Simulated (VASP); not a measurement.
# Ga (Pm-3n) in VASP: single point with PBEsol

Aim: the single point of Ga with PBEsol.

All numbers are computed with VASP 6.6.1; they aren't measurements. Logs are shortened: lines on timing, memory, paths and dates and some standing lists are left out, and cuts for length are marked.

## (1) The cell of the first run

It takes space group Pm-3n (No. 223, cubic). Conventional cell: a = 5.263 Å, b = 5.263 Å, c = 5.263 Å, α = 90.00°, β = 90.00°, γ = 90.00°. Within 3.9 Å of Ga (site symmetry m-3) lie 12 Ga at 2.94 Å. Within 3.5 Å of Ga (site symmetry -4m2) lie 14 Ga at 2.63 to 3.22 Å.

## (2) Single point, PBEsol

INCAR reads:

```
ALGO = Normal ; EDIFF = 1E-6
ENCUT = 520 ; GGA = PS
ISIF = 2 ; ISMEAR = -1
LASPH = T ; LCHARG = T
LELF = T ; LREAL = F
LVHAR = T ; LWAVE = F
NBANDS = 62 ; NELM = 80
PREC = Accurate ; SIGMA = 0.1
```

KPOINTS reads:

```
k-points
0
Gamma
  7 7 7
```

POSCAR reads:

```
Ga
1.0
    5.2628635129      0.0000000000      0.0000000000
    0.0000000000      5.2628635129      0.0000000000
    0.0000000000      0.0000000000      5.2628635129
Ga
8
Direct
    1.0000000000      0.0000000000      1.0000000000
    0.5000000000      0.5000000000      0.5000000000
    0.2500000000      1.0000000000      0.5000000000
    0.7500000000      1.0000000000      0.5000000000
    0.5000000000      0.2500000000      0.0000000000
    0.5000000000      0.7500000000      0.0000000000
    0.0000000000      0.5000000000      0.2500000000
    0.0000000000      0.5000000000      0.7500000000
```

Potentials or basis: VASP PAW PBE potentials, release 64 (Ga_d).

The run is started by

```
cat potpaw_PBE.64/Ga_d/POTCAR > POTCAR
mpirun -np 1 vasp_std > vasp.out
```

OUTCAR:

```text
EDIFF = 1E-6
   ENCUT = 520
   GGA = PS
   ISIF = 2
   ISMEAR = -1
   LASPH = T
   LREAL = F
   NELM = 80
   PREC = Accurate

 ion  position               nearest neighbor table
   1  0.000  0.000  0.000-
   2  0.500  0.500  0.500-
   3  0.250  0.000  0.500-   4 2.63   4 2.63
   4  0.750  0.000  0.500-   3 2.63   3 2.63
   5  0.500  0.250  0.000-   6 2.63   6 2.63
   6  0.500  0.750  0.000-   5 2.63   5 2.63
   7  0.000  0.500  0.250-   8 2.63   8 2.63
   8  0.000  0.500  0.750-   7 2.63   7 2.63

  LATTYP: Found a simple cubic cell.
 ALAT       =     5.2628635129

  Lattice vectors:

 A1 = (   5.2628635129,   0.0000000000,   0.0000000000)
 A2 = (   0.0000000000,   5.2628635129,   0.0000000000)
 A3 = (   0.0000000000,   0.0000000000,   5.2628635129)

Analysis of symmetry for initial positions (statically):
=====================================================================
 Subroutine PRICEL returns:
 Original cell was already a primitive cell.

 Routine SETGRP: Setting up the symmetry group for a
 simple cubic supercell.

 Subroutine GETGRP returns: Found 48 space group operations
 (whereof 24 operations were pure point group operations)
 out of a pool of 48 trial point group operations.

The static configuration has the point symmetry T_h .
 The point group associated with its full space group is O_h .

Analysis of symmetry for dynamics (positions and initial velocities):
=====================================================================
 Subroutine PRICEL returns:
 Original cell was already a primitive cell.

 Routine SETGRP: Setting up the symmetry group for a
 simple cubic supercell.

 Subroutine GETGRP returns: Found 48 space group operations
 (whereof 24 operations were pure point group operations)
 out of a pool of 48 trial point group operations.

The dynamic configuration has the point symmetry T_h .
 The point group associated with its full space group is O_h .

 Subroutine INISYM returns: Found 48 space group operations
 (whereof 24 operations are pure point group operations),
 and found     1 'primitive' translations

----------------------------------------------------------------------------------------

                                     Primitive cell

  volume of cell :     145.7694

  direct lattice vectors                    reciprocal lattice vectors
     5.262863513  0.000000000  0.000000000     0.190010628  0.000000000  0.000000000
     0.000000000  5.262863513  0.000000000     0.000000000  0.190010628  0.000000000
     0.000000000  0.000000000  5.262863513     0.000000000  0.000000000  0.190010628

  length of vectors
     5.262863513  5.262863513  5.262863513     0.190010628  0.190010628  0.190010628

  position of ions in fractional coordinates (direct lattice)
     0.000000000  0.000000000  0.000000000
     0.500000000  0.500000000  0.500000000
     0.250000000  0.000000000  0.500000000
     0.750000000  0.000000000  0.500000000
     0.500000000  0.250000000  0.000000000
     0.500000000  0.750000000  0.000000000
     0.000000000  0.500000000  0.250000000
     0.000000000  0.500000000  0.750000000

  ion indices of the primitive-cell ions
   primitive index   ion index
                 1           1
                 2           2
                 3           3
                 4           4
                 5           5
                 6           6
                 7           7
                 8           8

----------------------------------------------------------------------------------------

 KPOINTS: k-points

Automatic generation of k-mesh.
 Grid dimensions read from file:
 generate k-points for:    7    7    7

 Generating k-lattice:

  Cartesian coordinates                     Fractional coordinates (reciprocal lattice)
     0.027144375  0.000000000  0.000000000     0.142857143  0.000000000  0.000000000
     0.000000000  0.027144375  0.000000000     0.000000000  0.142857143  0.000000000
     0.000000000  0.000000000  0.027144375     0.000000000  0.000000000  0.142857143

  Length of vectors
     0.027144375  0.027144375  0.027144375

  Shift w.r.t. Gamma in fractional coordinates (k-lattice)
     0.000000000  0.000000000  0.000000000

 Subroutine IBZKPT returns following result:
 ===========================================

 Found     20 irreducible k-points:

 Following reciprocal coordinates:
            Coordinates               Weight
  0.000000  0.000000  0.000000      1.000000
  0.142857  0.000000  0.000000      6.000000
  0.285714  0.000000  0.000000      6.000000
  0.428571  0.000000  0.000000      6.000000
  0.142857  0.142857  0.000000     12.000000
  0.285714  0.142857  0.000000     24.000000
[... 12 lines left out ...]
  0.428571  0.428571  0.285714     24.000000
  0.428571  0.428571  0.428571      8.000000
   k-points           NKPTS =     20   k-points in BZ     NKDIM =     20   number of bands    NBANDS=     62
   number of dos      NEDOS =    301   number of ions     NIONS =      8
   total plane-waves  NPLWV =  64000
   dimension x,y,z NGX =    40 NGY =   40 NGZ =   40
   dimension x,y,z NGXF=    80 NGYF=   80 NGZF=   80
   ions per type =               8
   NGX,Y,Z   is equivalent  to a cutoff of  12.64, 12.64, 12.64 a.u.
   NGXF,Y,Z  is equivalent  to a cutoff of  25.27, 25.27, 25.27 a.u.
 SYSTEM =  unknown system
   PREC   = accura    normal or accurate (medium, high low for compatibility)
   ISTART =      0    job   : 0-new  1-cont  2-samecut
   ICHARG =      2    charge: 1-file 2-atom 10-const
   ISPIN  =      1    spin polarized calculation?
   LNONCOLLINEAR =      F non collinear calculations
   LSORBIT =      F    spin-orbit coupling
   LASPH  =      T    aspherical Exc in radial PAW
   ENCUT  =  520.0 eV  38.22 Ry    6.18 a.u.   9.79  9.79  9.79*2*pi/ulx,y,z
   NELM   =     80;   NELMIN=  2; NELMDL= -5     # of ELM steps
   EDIFF  = 0.1E-05   stopping-criterion for ELM
   LREAL  =      F    real-space projection
   EDIFFG = 0.1E-04   stopping-criterion for IOM
   NSW    =      0    number of steps for IOM
   IBRION =     -1    ionic relax: 0-MD 1-quasi-New 2-CG
   NFREE  =      0    steps in history (QN), initial steepest desc. (CG)
   ISIF   =      2    stress and relaxation
   ISYM   =      2    0-nonsym 1-usesym 2-fastsym
   POTIM  = 0.5000    time-step for ionic-motion
   TEBEG  =    0.0;   TEEND  =   0.0 temperature during run
   PSTRESS=    0.0 pullay stress
   NELECT =     104.0000    total number of electrons
   NUPDOWN=      -1.0000    fix difference up-down
   EMIN   =  10.00;   EMAX   =-10.00  energy-range for DOS
   EFERMI =   0.00;   METHOD = LEGACY
   ISMEAR =    -1;   SIGMA  =   0.10  broadening in eV -4-tet -1-fermi 0-gaus
   EFERMI_NEDOS =   21; number of points for ismear=-14 and -15
   IALGO  =     38    algorithm
   IMIX   =      4    mixing-type and parameters
     AMIX     =   0.40;   BMIX     =  1.00
     AMIX_MAG =   1.60;   BMIX_MAG =  1.00
  volume/ion in A,a.u.               =      18.22       122.96
  Fermi-wavevector in a.u.,A,eV,Ry     =   1.462841  2.764369 29.115165  2.139904
  Thomas-Fermi vector in A             =   2.579007
   LORBIT       =      0    0 simple, 1 ext, 2 COOP (PROOUT), +10 PAW based schemes
   GGA     = PS    functional components
   LHFCALC =     F    Hartree Fock is set to
   AEXX    =    0.0000 exact exchange contribution
   IVDW    =     0    specifies the selected vdW correction
   LEPSILON=     F    determine dielectric tensor
   LRPA    =     F    only Hartree local field effects (RPA)
 non-spin polarized calculation
  energy-cutoff  :      520.00
  volume of cell :      145.77
 maximum number of plane-waves:      3939
 NGX is ok and might be reduce to    40

 number of electron     103.9999928 magnetization

 Free energy of the ion-electron system (eV)
  ---------------------------------------------------
  ext. energy  EPLUGINS =         0.00000000
  ---------------------------------------------------
  free energy    TOTEN  =       -26.42415330 eV

  energy without entropy =      -26.31712786  energy(sigma->0) =      -26.37064058

 E-fermi :   5.7640     XC(G=0): -11.3187

 val. band max:        5.7275847154   @ k =   0.1429   0.1429   0.0000
 cond. band min:       5.7830329990   @ k =   0.4286   0.4286   0.2857
 fundamental gap:      0.0554482836
 Fermi energy:         5.7640241267

 k-point     1 :       0.0000    0.0000    0.0000
  band No.  band energies     occupation
      1      -9.3864      2.00000
      2      -9.3864      2.00000
      3      -9.3766      2.00000
      4      -9.2481      2.00000
      5      -9.2481      2.00000
      6      -9.2481      2.00000
[... 54 lines left out ...]
     61      10.9858      0.00000
     62      10.9859      0.00000

 k-point     2 :       0.1429    0.0000    0.0000
  band No.  band energies     occupation
      1      -9.3851      2.00000
      2      -9.3795      2.00000
      3      -9.3562      2.00000
      4      -9.2621      2.00000
      5      -9.2416      2.00000
      6      -9.2416      2.00000
[... 54 lines left out ...]
     61       9.9056      0.00000
     62       9.9057      0.00000

 k-point     3 :       0.2857    0.0000    0.0000
  band No.  band energies     occupation
      1      -9.3819      2.00000
      2      -9.3767      2.00000
      3      -9.2884      2.00000
      4      -9.2806      2.00000
      5      -9.2278      2.00000
      6      -9.2278      2.00000
[... 1094 lines left out ...]
     61      10.3996      0.00000
     62      10.4429      0.00000

 k-point    20 :       0.4286    0.4286    0.4286
  band No.  band energies     occupation
      1      -9.2200      2.00000
      2      -9.2200      2.00000
      3      -9.2190      2.00000
      4      -9.2190      2.00000
      5      -9.2133      2.00000
      6      -9.2031      2.00000
[... 54 lines left out ...]
     61      10.0125      0.00000
     62      10.2319      0.00000

------------------------ aborting loop because EDIFF is reached ----------------------------------------

  FORCE on cell =-STRESS in cart. coord.  units (eV):
  Direction    XX          YY          ZZ          XY          YZ          ZX
  --------------------------------------------------------------------------------------
  -------------------------------------------------------------------------------------
  Total       -0.2645274     -0.2645274     -0.2645274      0.0000000      0.0000000      0.0000000
  in kB       -2.9074678     -2.9074678     -2.9074678      0.0000000      0.0000000      0.0000000
  external PRESSURE =      -2.9074678 kB  Pullay stress =       0.0000000 kB

 VOLUME and BASIS-vectors are now :
 -----------------------------------------------------------------------------
  energy-cutoff  :      520.00
  volume of cell :      145.77
      direct lattice vectors                 reciprocal lattice vectors
     5.262863513  0.000000000  0.000000000     0.190010628  0.000000000  0.000000000
     0.000000000  5.262863513  0.000000000     0.000000000  0.190010628  0.000000000
     0.000000000  0.000000000  5.262863513     0.000000000  0.000000000  0.190010628

 POSITION                                       TOTAL-FORCE (eV/Angst)
 -----------------------------------------------------------------------------------
      0.00000      0.00000      0.00000         0.000000      0.000000      0.000000
      2.63143      2.63143      2.63143         0.000000      0.000000      0.000000
      1.31572      0.00000      2.63143         0.000000      0.000000      0.000000
      3.94715      0.00000      2.63143        -0.000000     -0.000000     -0.000000
      2.63143      1.31572      0.00000         0.000000      0.000000     -0.000000
      2.63143      3.94715      0.00000        -0.000000     -0.000000      0.000000
      0.00000      2.63143      1.31572        -0.000000      0.000000     -0.000000
      0.00000      2.63143      3.94715        -0.000000     -0.000000      0.000000
 -----------------------------------------------------------------------------------
    total drift:                               -0.000000     -0.000000     -0.000000

  FREE ENERGIE OF THE ION-ELECTRON SYSTEM (eV)
  ---------------------------------------------------
  free  energy   TOTEN  =       -26.4241532979 eV

  energy  without entropy=      -26.3171278590  energy(sigma->0) =      -26.37064058
```

It took 2.4 min on 1 thread of Intel Xeon 8481C, shared host; peak memory 0.3 GiB.

Results:

```
Free energy            : -26.4242 eV
Pressure               : -0.3 GPa
Band gap on the k mesh : zero (bands 52 and 53 overlap by 3.56 eV)
```

Levels at points of the mesh, in eV from the Fermi level:
```csv
k point,band 48,band 49,band 50,band 51,band 52,band 53,band 54,band 55,band 56,band 57
"(0.00, 0.00, 0.00)",-1.32,-1.29,-1.29,-0.25,-0.25,-0.25,-0.05,-0.05,-0.05,1.17
```

Caveat: the PAW data sets were made with another functional, which shifts forces and pressure a little.

The gap in the log of VASP goes by the Fermi energy; the results here count the filled bands.